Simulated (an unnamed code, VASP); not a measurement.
GaN in VASP and in the unnamed code

Contents of INCAR:

```
PREC = Accurate
ENCUT = 520
EDIFF = 1E-7
ISMEAR = -1
SIGMA = 0.05
LREAL = False
LASPH = True
NELM = 60
ALGO = Normal
ISIF = 2
LWAVE = False
LCHARG = True
LELF = True
LVHAR = True
NBANDS = 46
```

Contents of KPOINTS:

```
Automatic mesh
0
Gamma
  10 10 3
```

The input POSCAR:

```
GaN
1.0
    3.2745251067      0.0000000000      0.0000000000
   -1.6372625534      2.8358219278      0.0000000000
    0.0000000000      0.0000000000     10.5599668638
Ga N
4 4
Direct
    0.0000000000      0.0000000000      0.7858680000
    0.6666666667      0.3333333333      0.0373490000
    0.3333333333      0.6666666667      0.5373490000
    0.0000000000      0.0000000000      0.2858680000
    0.0000000000      0.0000000000      0.0930380000
    0.6666666667      0.3333333333      0.3437450000
    0.0000000000      0.0000000000      0.5930380000
    0.3333333333      0.6666666667      0.8437450000
```

The input input.yaml:

```yaml
crystal:
  lattice:
    - [3.2745251067, 0.0, 0.0]
    - [-1.6372625534, 2.8358219278, 0.0]
    - [0.0, 0.0, 10.5599668638]
  atoms:
    - { symbol: Ga, position: [0.0, 0.0, 0.785868] }
    - { symbol: Ga, position: [0.6666666667, 0.3333333333, 0.037349] }
    - { symbol: Ga, position: [0.3333333333, 0.6666666667, 0.537349] }
    - { symbol: Ga, position: [0.0, 0.0, 0.285868] }
    - { symbol: "N", position: [0.0, 0.0, 0.093038] }
    - { symbol: "N", position: [0.6666666667, 0.3333333333, 0.343745] }
    - { symbol: "N", position: [0.0, 0.0, 0.593038] }
    - { symbol: "N", position: [0.3333333333, 0.6666666667, 0.843745] }
hamiltonian:
  xc: lda
  pseudopotentials: { kind: paw }
kpoints:
  mp_grid: { grid: [10, 10, 3] }
scf:
  occupations: { method: fermi_dirac, width: 0.05 }
output:
  forces: true
  stress: true
  eigenvalues: true
```

Alike in both runs: task single point; functional LDA; k mesh 10 × 10 × 3; occupations fermi-dirac, width 0.05 eV; no spin polarisation.

|  | VASP | unnamed code |
| --- | --- | --- |
| version | VASP 6.6.1 | unnamed code |
| potentials or method | VASP PAW LDA potentials, release 64 (Ga_d, N) | unnamed-code PAW |
| plane-wave cutoff (eV) | 520 | 420 |
| valence electrons in the cell | 72 | 72 |

The unnamed code gave:

- gap on the k mesh at the Fermi level (eV): 0.41
- least direct gap on the mesh (eV): 0.41
- pressure (GPa): -18.6
- traceless stress, the component that is largest in VASP (GPa): 8.63
- rms of the force components (eV/Å): 0.159

Problem. Which values does VASP return?

Solution. gap on the k mesh at the Fermi level (eV): 0.42; least direct gap on the mesh (eV): 0.42; pressure (GPa): -17.9; traceless stress, the component that is largest in VASP (GPa): 8.28; rms of the force components (eV/Å): 0.145.

LDA's correlation is that of Perdew and Zunger in VASP and of Perdew and Wang (1992) in the unnamed code. Atom by atom the forces differ by 0.016 eV/Å (rms over components).

Noted on the unnamed code's run: odd divisions of the mesh miss points on the zone boundary, where band edges often lie, so the gap on the mesh can be too wide.

Cost of the runs:

|  | VASP | unnamed code |
| --- | --- | --- |
| wall time | not given | 3.1 s |
| run on | 1 core | 4 threads |
| processor | AMD EPYC 9R45 (Zen 5) | Arm Neoverse V1 |
| launch command | `mpirun -np 1 vasp_std > vasp.out` | `dft run input.yaml --threads 4 --pin off --max-ram 11264MiB --backend cpu --events-out ev --progress --plain --runs-dir out` |

Each time is that of a single run on a shared host, so it is rough. A time includes anything else that the run computed. The unnamed code was a development build.
